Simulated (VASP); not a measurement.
Wanted: the native input for a VASP 6.6.1 run.

```yaml
Task: single point
Functional: PBEsol
Potentials_or_basis: VASP PAW PBE potentials, release 64 (In_d, As)
Cutoff: 500 eV
k_mesh: 11 × 11 × 11
Occupations: fermi-dirac, width 0.08 eV
Spin: no spin polarisation
Dipole_correction: no
Further_INCAR_settings: ALGO = Normal; EDIFF = 1e-06; NBANDS = 16
```

The structure of InAs (zincblende type) lies in POSCAR:

```
InAs
1.0
    0.0000000000      2.9816153622      2.9816153622
    2.9816153622      0.0000000000      2.9816153622
    2.9816153622      2.9816153622      0.0000000000
In As
1 1
Direct
    0.0000000000      0.0000000000      0.0000000000
    0.2500000000      0.2500000000      0.2500000000
```

These files were run (other wordings do the same):

INCAR

```
PREC = Accurate
ENCUT = 500
EDIFF = 1E-6
ISMEAR = -1
SIGMA = 0.08
LREAL = False
LASPH = True
NELM = 120
ALGO = Normal
ISIF = 2
LWAVE = False
LCHARG = False
GGA = PS
NBANDS = 16
GGA_COMPAT = False
```

KPOINTS

```
regular mesh
0
Gamma
  11 11 11
```

Potentials or basis: VASP PAW PBE potentials, release 64 (In_d, As).

Command:

```sh
$ cat potpaw_PBE.64/In_d/POTCAR potpaw_PBE.64/As/POTCAR > POTCAR
$ mpirun -np 1 vasp_std > vasp.out
```

It gave:

The pressure is 4.1 GPa and the band gap on the k mesh is zero (filled and empty bands touch).

Caveat: the cell stands under pressure; semilocal functionals underestimate gaps, and a narrow one can read as zero; the PAW data sets were made with another functional, which shifts forces and pressure a little; spin-orbit coupling is left out, which moves the levels of the heavy elements.

Wall time 24 s on 1 thread of Intel Xeon 8481C (shared host), peak memory 0.2 GiB.
